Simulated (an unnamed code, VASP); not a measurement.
**Os: VASP beside the unnamed code**

Contents of INCAR:

```
PREC     = Accurate       # precision mode
ENCUT    = 520            # plane-wave cutoff, eV
EDIFF    = 1E-6           # SCF threshold, eV
ISMEAR   = -1             # smearing method
SIGMA    = 0.05           # smearing width, eV
LREAL    = F              # projectors in reciprocal space
LASPH    = T              # aspherical terms in the spheres
NELM     = 100            # most SCF steps
ALGO     = Normal         # electronic algorithm
ISIF     = 2              # what is computed and relaxed
LWAVE    = F              # write WAVECAR
LCHARG   = T              # write CHGCAR
GGA      = PE             # functional
LELF     = T              # ELF
LVHAR    = T            
NBANDS   = 15             # bands
```

The input KPOINTS:

```
Automatic mesh
0
Gamma
  15 15 9
```

The input POSCAR:

```
Os
1.0
    2.6782863558      0.0000000000      0.0000000000
   -1.3391431780      2.3194640228      0.0000000000
    0.0000000000      0.0000000000      4.2315181138
Os
2
Direct
    0.3333333333      0.6666666667      0.2500000000
    0.6666666667      0.3333333333      0.7500000000
```

Input for the unnamed code:

```yaml
crystal:
  lattice:
    - [2.6782863558, 0.0, 0.0]
    - [-1.339143178, 2.3194640228, 0.0]
    - [0.0, 0.0, 4.2315181138]
  atoms:
    - { symbol: Os, position: [0.3333333333, 0.6666666667, 0.25] }
    - { symbol: Os, position: [0.6666666667, 0.3333333333, 0.75] }
kpoints:
  mp_grid: { grid: [15, 15, 9] }
  band_path:
    path:
      - [0.0, 0.0, 0.0]
      - [0.5, 0.0, 0.0]
      - [0.3333333333, 0.3333333333, 0.0]
      - [0.0, 0.0, 0.0]
      - [0.0, 0.0, 0.5]
      - [0.5, 0.0, 0.5]
      - [0.3333333333, 0.3333333333, 0.5]
      - [0.0, 0.0, 0.5]
      - [0.5, 0.0, 0.5]
    npoints: 5
scf:
  occupations: { method: fermi_dirac, width: 0.05 }
hamiltonian:
  xc: pbe
  pseudopotentials: { kind: all_electron, lapw: { basis_error: 0.0005 } }
output:
  forces: true
  stress: true
  eigenvalues: true
```

Change from the starting cell: volume scaled by 0.94.

Alike in both runs: task single point; functional PBE; k mesh 15 × 15 × 9; occupations fermi-dirac, width 0.05 eV; no spin polarisation.

```csv
,VASP,unnamed code
version,VASP 6.6.1,unnamed code
potentials or method,"VASP PAW PBE potentials, release 64 (Os), cutoff 520 eV","all-electron LAPW, scalar-relativistic"
```

|  | VASP | unnamed code | unnamed code less VASP |
| --- | --- | --- | --- |
| pressure (GPa) | 40.9 | 39.9 | -0.93 |
| traceless stress, the component that is largest in VASP (GPa) | 1.94 | 2.01 | +0.070 |

Both programs put the cell under a high pressure, so it lies far from rest at this level. The unnamed code ran all-electron here, and VASP with PAW potentials.

Spin-orbit coupling is off throughout.

Run times:

|  | VASP | unnamed code |
| --- | --- | --- |
| wall time | not given | 73 s |
| run on | 1 core | 1 thread |
| processor | Intel Xeon Platinum 8259CL (Skylake/Cascade Lake) | Arm Neoverse V2 |
| launch command | `mpirun -np 1 vasp_std > vasp.out` | `dft run input.yaml --threads 1 --pin off --max-ram 3072MiB --backend cpu --events-out ev --progress --plain --runs-dir out` |

Each time is that of a single run on a shared host, so it is rough. A time includes anything else that the run computed. The unnamed code was a development build.
